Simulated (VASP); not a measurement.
# SnGe7 (P-43m) in VASP: notebook

The runs below take SnGe7 through single point, with PBEsol.

Everything below comes from runs of VASP 6.6.1. Logs are shortened: lines on timing, memory, paths and dates and some standing lists are left out, and cuts for length are marked.

## (1) The cell of the first run

Symmetry: P-43m, No. 215, cubic system. Conventional cell: a = 5.791 Å, b = 5.791 Å, c = 5.791 Å, α = 90.00°, β = 90.00°, γ = 90.00°. Ge (site symmetry 3m) has 3 Ge at 2.48 Å and 1 Sn at 2.59 Å within 3.3 Å. Within 3.3 Å of Ge (site symmetry -42m) lie 4 Ge at 2.48 Å. Within 3.4 Å of Sn (site symmetry -43m) lie 4 Ge at 2.59 Å.

## (2) Single point, PBEsol

Contents of INCAR:

```
PREC     = Accurate       # precision mode
ENCUT    = 520            # plane-wave cutoff, eV
EDIFF    = 1E-7           # SCF threshold, eV
ISMEAR   = 0              # smearing method
SIGMA    = 0.1            # smearing width, eV
LREAL    = F              # projectors in reciprocal space
LASPH    = T              # aspherical terms in the spheres
NELM     = 80             # most SCF steps
ALGO     = Normal         # electronic algorithm
ISIF     = 2              # what is computed and relaxed
LWAVE    = F              # write WAVECAR
LCHARG   = F              # write CHGCAR
GGA      = PS             # functional
NBANDS   = 66             # bands
```

Contents of KPOINTS:

```
Automatic mesh
0
Gamma
  6 6 6
```

Contents of POSCAR:

```
SnGe7
1.0
    5.7914647407      0.0000000000      0.0000000000
    0.0000000000     -5.7914647407      0.0000000000
    0.0000000000      0.0000000000     -5.7914647407
Ge Sn
7 1
Direct
   -0.0084946186      0.4915053814      0.4915053814
    0.5084946186      0.0084946186      0.4915053814
    0.5084946186      0.4915053814      0.0084946186
   -0.0084946186      0.0084946186      0.0084946186
    0.2500000000      0.2500000000      0.2500000000
    0.7500000000      0.7500000000      0.2500000000
    0.7500000000      0.2500000000      0.7500000000
    0.2500000000      0.7500000000      0.7500000000
```

Potentials or basis: VASP PAW PBE potentials, release 64 (Ge_d, Sn_d).

Command:

```console
$ cat potpaw_PBE.64/Ge_d/POTCAR potpaw_PBE.64/Sn_d/POTCAR > POTCAR
$ mpirun -np 1 vasp_std > vasp.out
```

OUTCAR:

```text
PREC = Accurate
   ENCUT = 520
   EDIFF = 1E-7
   ISMEAR = 0
   LREAL = F
   LASPH = T
   NELM = 80
   ISIF = 2
   GGA = PS

 ion  position               nearest neighbor table
   1  0.992  0.492  0.492-   5 2.48   6 2.48   7 2.48   8 2.59
   2  0.508  0.008  0.492-   5 2.48   6 2.48   7 2.48   8 2.59
   3  0.508  0.492  0.008-   5 2.48   6 2.48   7 2.48   8 2.59
   4  0.992  0.008  0.008-   5 2.48   6 2.48   7 2.48   8 2.59
   5  0.250  0.250  0.250-   1 2.48   2 2.48   3 2.48   4 2.48
   6  0.750  0.750  0.250-   1 2.48   2 2.48   3 2.48   4 2.48
   7  0.750  0.250  0.750-   1 2.48   2 2.48   3 2.48   4 2.48
   8  0.250  0.750  0.750-   1 2.59   2 2.59   3 2.59   4 2.59

  LATTYP: Found a simple cubic cell.
 ALAT       =     5.7914647407

  Lattice vectors:

 A1 = (   5.7914647407,   0.0000000000,   0.0000000000)
 A2 = (   0.0000000000,  -5.7914647407,   0.0000000000)
 A3 = (   0.0000000000,   0.0000000000,  -5.7914647407)

Analysis of symmetry for initial positions (statically):
=====================================================================
 Subroutine PRICEL returns:
 Original cell was already a primitive cell.

 Routine SETGRP: Setting up the symmetry group for a
 simple cubic supercell.

 Subroutine GETGRP returns: Found 24 space group operations
 (whereof  6 operations were pure point group operations)
 out of a pool of 48 trial point group operations.

The static configuration has the point symmetry C_3v.
 The point group associated with its full space group is T_d .

Analysis of symmetry for dynamics (positions and initial velocities):
=====================================================================
 Subroutine PRICEL returns:
 Original cell was already a primitive cell.

 Routine SETGRP: Setting up the symmetry group for a
 simple cubic supercell.

 Subroutine GETGRP returns: Found 24 space group operations
 (whereof  6 operations were pure point group operations)
 out of a pool of 48 trial point group operations.

The dynamic configuration has the point symmetry C_3v.
 The point group associated with its full space group is T_d .

 Subroutine INISYM returns: Found 24 space group operations
 (whereof  6 operations are pure point group operations),
 and found     1 'primitive' translations

----------------------------------------------------------------------------------------

                                     Primitive cell
[... 103 lines left out ...]
   NFREE  =      0    steps in history (QN), initial steepest desc. (CG)
   ISIF   =      2    stress and relaxation
   ISYM   =      2    0-nonsym 1-usesym 2-fastsym
   POTIM  = 0.5000    time-step for ionic-motion
   TEBEG  =    0.0;   TEEND  =   0.0 temperature during run
   PSTRESS=    0.0 pullay stress
   NELECT =     112.0000    total number of electrons
   NUPDOWN=      -1.0000    fix difference up-down
   EMIN   =  10.00;   EMAX   =-10.00  energy-range for DOS
   EFERMI =   0.00;   METHOD = LEGACY
   ISMEAR =     0;   SIGMA  =   0.10  broadening in eV -4-tet -1-fermi 0-gaus
   EFERMI_NEDOS =   21; number of points for ismear=-14 and -15
   IALGO  =     38    algorithm
   IMIX   =      4    mixing-type and parameters
     AMIX     =   0.40;   BMIX     =  1.00
     AMIX_MAG =   1.60;   BMIX_MAG =  1.00
  volume/ion in A,a.u.               =      24.28       163.86
  Fermi-wavevector in a.u.,A,eV,Ry     =   1.362571  2.574886 25.260567  1.856599
  Thomas-Fermi vector in A             =   2.489049
   LORBIT       =      0    0 simple, 1 ext, 2 COOP (PROOUT), +10 PAW based schemes
   GGA     = PS    functional components
   LHFCALC =     F    Hartree Fock is set to
   AEXX    =    0.0000 exact exchange contribution
   IVDW    =     0    specifies the selected vdW correction
   LEPSILON=     F    determine dielectric tensor
   LRPA    =     F    only Hartree local field effects (RPA)
 non-spin polarized calculation
 Gauss-broadening in eV      SIGMA  =   0.10
  energy-cutoff  :      520.00
  volume of cell :      194.25
 maximum number of plane-waves:      5260
 NGX is ok and might be reduce to    48
   NGX = 21   NGY = 21   NGZ = 21

 number of electron     112.0000065 magnetization

 Free energy of the ion-electron system (eV)
  ---------------------------------------------------
  ext. energy  EPLUGINS =         0.00000000
  ---------------------------------------------------
  free energy    TOTEN  =       -38.54579442 eV

  energy without entropy =      -38.54365268  energy(sigma->0) =      -38.54472355

 E-fermi :   4.8521     XC(G=0):  -9.9168

 val. band max:        4.7674746869   @ k =   0.1667   0.1667   0.0000
 cond. band min:       4.9265857526   @ k =   0.0000   0.0000   0.0000
 fundamental gap:      0.1591110657
 Fermi energy:         4.8521226737

 k-point     1 :       0.0000    0.0000    0.0000
  band No.  band energies     occupation
      1     -19.9146      2.00000
      2     -19.9146      2.00000
      3     -19.9146      2.00000
      4     -19.8891      2.00000
      5     -19.8891      2.00000
      6     -19.8891      2.00000
[... 1369 lines left out ...]
     65       8.5590      0.00000
     66       8.5599      0.00000

------------------------ aborting loop because EDIFF is reached ----------------------------------------

  FORCE on cell =-STRESS in cart. coord.  units (eV):
  Direction    XX          YY          ZZ          XY          YZ          ZX
  --------------------------------------------------------------------------------------
  -------------------------------------------------------------------------------------
  Total       -0.1030399     -0.1030399     -0.1030399      0.0000000      0.0000000      0.0000000
  in kB       -0.8498664     -0.8498664     -0.8498664      0.0000000      0.0000000      0.0000000
  external PRESSURE =      -0.8498664 kB  Pullay stress =       0.0000000 kB

 VOLUME and BASIS-vectors are now :
 -----------------------------------------------------------------------------
  energy-cutoff  :      520.00
  volume of cell :      194.25
      direct lattice vectors                 reciprocal lattice vectors
     5.791464741  0.000000000  0.000000000     0.172667891  0.000000000  0.000000000
     0.000000000 -5.791464741  0.000000000     0.000000000 -0.172667891  0.000000000
     0.000000000  0.000000000 -5.791464741     0.000000000  0.000000000 -0.172667891

 POSITION                                       TOTAL-FORCE (eV/Angst)
 -----------------------------------------------------------------------------------
      5.74227     -2.84654     -2.84654         0.001648     -0.001648     -0.001648
      2.94493     -0.04920     -2.84654        -0.001648      0.001648     -0.001648
      2.94493     -2.84654     -0.04920        -0.001648     -0.001648      0.001648
      5.74227     -0.04920     -0.04920         0.001648      0.001648      0.001648
      1.44787     -1.44787     -1.44787        -0.000000      0.000000     -0.000000
      4.34360     -4.34360     -1.44787        -0.000000     -0.000000     -0.000000
      4.34360     -1.44787     -4.34360        -0.000000      0.000000     -0.000000
      1.44787     -4.34360     -4.34360        -0.000000      0.000000     -0.000000
 -----------------------------------------------------------------------------------
    total drift:                                0.000000     -0.000000      0.000000

  FREE ENERGIE OF THE ION-ELECTRON SYSTEM (eV)
  ---------------------------------------------------
  free  energy   TOTEN  =       -38.5457944230 eV

  energy  without entropy=      -38.5436526827  energy(sigma->0) =      -38.54472355
```

stdout:

```text
POSCAR found type information on POSCAR GeSn
 POSCAR found :  2 types and       8 ions
 scaLAPACK will be used
 -----------------------------------------------------------------------------
|                                                                             |
|                                                                             |
|     You enforced a specific xc type in the INCAR file but a different       |
|     I HOPE YOU KNOW WHAT YOU ARE DOING!                                     |
|                                                                             |
 -----------------------------------------------------------------------------

 LDA part: xc-table for (Slater+PW92), standard interpolation
 POSCAR, INCAR and KPOINTS ok, starting setup
 FFT: planning ... GRIDC
 FFT: planning ... GRID_SOFT
 FFT: planning ... GRID
 WAVECAR not read
 entering main loop
```

It took 9.6 min on 1 thread of Intel Xeon 8259CL, shared host; peak memory 0.39 GiB.

What came out:

| Item | Value |
| --- | --- |
| Free energy | -38.5458 eV |
| Pressure | -0.1 GPa |
| Band gap on the k mesh | zero (bands 56 and 57 overlap by 0.21 eV) |

Forces in eV/Å, atoms in the order of the input:
```
Ge   0.002 -0.002 -0.002
Ge  -0.002  0.002 -0.002
Ge  -0.002 -0.002  0.002
Ge   0.002  0.002  0.002
Ge   0.000  0.000  0.000
Ge   0.000  0.000  0.000
Ge   0.000  0.000  0.000
Sn   0.000  0.000  0.000
```

Caveat: semilocal functionals underestimate gaps, so a narrow gap can read as zero; the PAW data sets were made with another functional, which shifts forces and pressure a little; spin-orbit coupling is left out, which moves the levels of the heavy elements.

## (3) Single point, PBEsol

Contents of INCAR:

```
SYSTEM = SnGe7
PREC     = Accurate       ! precision mode
ENCUT    = 520            ! plane-wave cutoff, eV
EDIFF    = 1E-6           ! SCF threshold, eV
ISMEAR   = 0              ! smearing method
SIGMA    = 0.1            ! smearing width, eV
LREAL    = .FALSE.        ! projectors in reciprocal space
LASPH    = .TRUE.         ! aspherical terms in the spheres
NELM     = 60             ! most SCF steps
ALGO     = Normal         ! electronic algorithm
ISIF     = 2              ! what is computed and relaxed
LWAVE    = .FALSE.        ! write WAVECAR
LCHARG   = .FALSE.        ! write CHGCAR
GGA      = PS             ! functional
NBANDS   = 66             ! bands
```

Contents of KPOINTS:

```
Automatic mesh
0
G
  6 6 6
  0 0 0
```

POSCAR is that of step 2.

Potentials or basis: VASP PAW PBE potentials, release 64 (Ge_d, Sn_d).

Command:

```console
$ cat potpaw_PBE.64/Ge_d/POTCAR potpaw_PBE.64/Sn_d/POTCAR > POTCAR
$ mpirun -np 1 vasp_std > vasp.out
```

OUTCAR:

```text
SYSTEM = SnGe7
   PREC = Accurate
   ENCUT = 520
   EDIFF = 1E-6
   ISMEAR = 0
   LREAL = .FALSE.
   LASPH = .TRUE.
   NELM = 60
   ISIF = 2
   GGA = PS

 ion  position               nearest neighbor table
   1  0.992  0.492  0.492-   5 2.48   6 2.48   7 2.48   8 2.59
   2  0.508  0.008  0.492-   5 2.48   6 2.48   7 2.48   8 2.59
   3  0.508  0.492  0.008-   5 2.48   6 2.48   7 2.48   8 2.59
   4  0.992  0.008  0.008-   5 2.48   6 2.48   7 2.48   8 2.59
   5  0.250  0.250  0.250-   1 2.48   2 2.48   3 2.48   4 2.48
   6  0.750  0.750  0.250-   1 2.48   2 2.48   3 2.48   4 2.48
   7  0.750  0.250  0.750-   1 2.48   2 2.48   3 2.48   4 2.48
   8  0.250  0.750  0.750-   1 2.59   2 2.59   3 2.59   4 2.59

  LATTYP: Found a simple cubic cell.
 ALAT       =     5.7914647407

  Lattice vectors:

 A1 = (   5.7914647407,   0.0000000000,   0.0000000000)
 A2 = (   0.0000000000,  -5.7914647407,   0.0000000000)
 A3 = (   0.0000000000,   0.0000000000,  -5.7914647407)

Analysis of symmetry for initial positions (statically):
[... 188 lines left out ...]
 Fermi energy:         4.8520986568

 k-point     1 :       0.0000    0.0000    0.0000
  band No.  band energies     occupation
      1     -19.9146      2.00000
      2     -19.9146      2.00000
      3     -19.9146      2.00000
      4     -19.8892      2.00000
      5     -19.8892      2.00000
      6     -19.8892      2.00000
[... 1369 lines left out ...]
     65       8.5589      0.00000
     66       8.5607      0.00000

------------------------ aborting loop because EDIFF is reached ----------------------------------------

  FORCE on cell =-STRESS in cart. coord.  units (eV):
  Direction    XX          YY          ZZ          XY          YZ          ZX
  --------------------------------------------------------------------------------------
  -------------------------------------------------------------------------------------
  Total       -0.1252131     -0.1252131     -0.1252131      0.0000000     -0.0000000     -0.0000000
  in kB       -1.0327498     -1.0327498     -1.0327498      0.0000000     -0.0000000     -0.0000000
  external PRESSURE =      -1.0327498 kB  Pullay stress =       0.0000000 kB

 VOLUME and BASIS-vectors are now :
 -----------------------------------------------------------------------------
  energy-cutoff  :      520.00
  volume of cell :      194.25
      direct lattice vectors                 reciprocal lattice vectors
     5.791464741  0.000000000  0.000000000     0.172667891  0.000000000  0.000000000
     0.000000000 -5.791464741  0.000000000     0.000000000 -0.172667891  0.000000000
     0.000000000  0.000000000 -5.791464741     0.000000000  0.000000000 -0.172667891

 POSITION                                       TOTAL-FORCE (eV/Angst)
 -----------------------------------------------------------------------------------
      5.74227     -2.84654     -2.84654         0.001645     -0.001645     -0.001645
      2.94493     -0.04920     -2.84654        -0.001645      0.001645     -0.001645
      2.94493     -2.84654     -0.04920        -0.001645     -0.001645      0.001645
      5.74227     -0.04920     -0.04920         0.001645      0.001645      0.001645
      1.44787     -1.44787     -1.44787         0.000000     -0.000000     -0.000000
      4.34360     -4.34360     -1.44787        -0.000000     -0.000000     -0.000000
      4.34360     -1.44787     -4.34360        -0.000000     -0.000000     -0.000000
      1.44787     -4.34360     -4.34360         0.000000     -0.000000     -0.000000
 -----------------------------------------------------------------------------------
    total drift:                                0.000000     -0.000000      0.000000

  FREE ENERGIE OF THE ION-ELECTRON SYSTEM (eV)
  ---------------------------------------------------
  free  energy   TOTEN  =       -38.5457943920 eV

  energy  without entropy=      -38.5436526508  energy(sigma->0) =      -38.54472352
```

stdout:

```text
POSCAR found type information on POSCAR GeSn
 POSCAR found :  2 types and       8 ions
 scaLAPACK will be used
 -----------------------------------------------------------------------------
|                                                                             |
|                                                                             |
|     You enforced a specific xc type in the INCAR file but a different       |
|     I HOPE YOU KNOW WHAT YOU ARE DOING!                                     |
|                                                                             |
 -----------------------------------------------------------------------------

 LDA part: xc-table for (Slater+PW92), standard interpolation
 POSCAR, INCAR and KPOINTS ok, starting setup
 FFT: planning ... GRIDC
 FFT: planning ... GRID_SOFT
 FFT: planning ... GRID
 WAVECAR not read
 entering main loop
```

It took 7 min on 1 thread of Intel Xeon 8259CL, shared host; peak memory 0.4 GiB.

What came out:

```yaml
Free_energy: -38.5458 eV
Pressure: -0.1 GPa
Band_gap_on_the_k_mesh: zero (bands 56 and 57 overlap by 0.21 eV)
```

Forces on the atoms (eV/Å):
```
Ge   0.002 -0.002 -0.002
Ge  -0.002  0.002 -0.002
Ge  -0.002 -0.002  0.002
Ge   0.002  0.002  0.002
Ge   0.000  0.000  0.000
Ge   0.000  0.000  0.000
Ge   0.000  0.000  0.000
Sn   0.000  0.000  0.000
```

Caveat: semilocal functionals underestimate gaps, so a narrow gap can read as zero; the PAW data sets were made with another functional, which shifts forces and pressure a little; spin-orbit coupling is left out, which moves the levels of the heavy elements.
